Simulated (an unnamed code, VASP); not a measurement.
**Two plane-wave programs on Al**

File INCAR:

```
PREC = Accurate
ENCUT = 500
EDIFF = 1E-7
ISMEAR = 0
SIGMA = 0.1
LREAL = False
LASPH = True
NELM = 120
ALGO = Normal
ISIF = 3
LWAVE = False
LCHARG = False
GGA = PE
IBRION = 2
NSW = 100
EDIFFG = -0.01
GGA_COMPAT = False
NELMIN = 4
```

Contents of KPOINTS:

```
regular mesh
0
Gamma
  26 26 26
```

POSCAR

```
Al
1.0
   -1.4580834592      1.4580834592      4.4451641473
    1.4580834592     -1.4580834592      4.4451641473
    1.4580834592      1.4580834592     -4.4451641473
Al
2
Direct
    0.3525816241      0.3525816241      0.0000000000
    0.6474183759      0.6474183759      0.0000000000
```

Input for the unnamed code:

```yaml
crystal:
  lattice:
    - [-1.4580834592, 1.4580834592, 4.4451641473]
    - [1.4580834592, -1.4580834592, 4.4451641473]
    - [1.4580834592, 1.4580834592, -4.4451641473]
  atoms:
    - { symbol: Al, position: [0.3525816241, 0.3525816241, 0.0] }
    - { symbol: Al, position: [0.6474183759, 0.6474183759, 0.0] }
basis:
  ecutwfc: 420
kpoints:
  mp_grid: { grid: [26, 26, 26] }
hamiltonian:
  xc: pbe
scf:
  occupations: { method: gaussian, width: 0.1 }
output:
  forces: true
  stress: true
  eigenvalues: true
  write_density: true
  write_potential: true
  elf: true
  volumetric_format: npy
relax:
  adjacent_minimum: "off"
  f_tol: 0.01
  max_steps: 80
  cell: { stress_tol: 0.05 }
```

Alike in both runs: task relaxation of cell and atoms; functional PBE; k mesh 26 × 26 × 26; occupations gaussian, width 0.1 eV; no spin polarisation.

|  | VASP | unnamed code |
| --- | --- | --- |
| version | VASP 6.6.1 | unnamed code |
| potentials or method | VASP PAW PBE potentials, release 64 (Al) | scalar-relativistic, plane waves, PAW |
| plane-wave cutoff (eV) | 500 | 420 |
| valence electrons in the cell | 6 | 6 |

The unnamed code gave:

* gap on the k mesh at the Fermi level, each at its own relaxed structure (eV): none
* relaxed volume (Å³/atom): 18.67
* relaxed length of the cell vector where the two differ most in proportion (Å): 5.085

Q: Estimate VASP's values.

A: gap on the k mesh at the Fermi level, each at its own relaxed structure (eV): none; relaxed volume (Å³/atom): 18.67; relaxed length of the cell vector where the two differ most in proportion (Å): 5.084.

A gap of «none» marks a metal or a gap that the smearing closes.

Run times:

- unnamed code: 8.1 min of wall time on 1 thread of an Intel Xeon at 2.5 GHz (Skylake/Cascade Lake), started by `dft run input.yaml --threads 1 --pin off --max-ram 2560MiB --backend cpu --events-out ev --progress --plain --runs-dir out`.

Each time is that of a single run on a shared host, so it is rough. The unnamed code's time covers its whole relaxation, of 9 steps. The unnamed code was a development build.
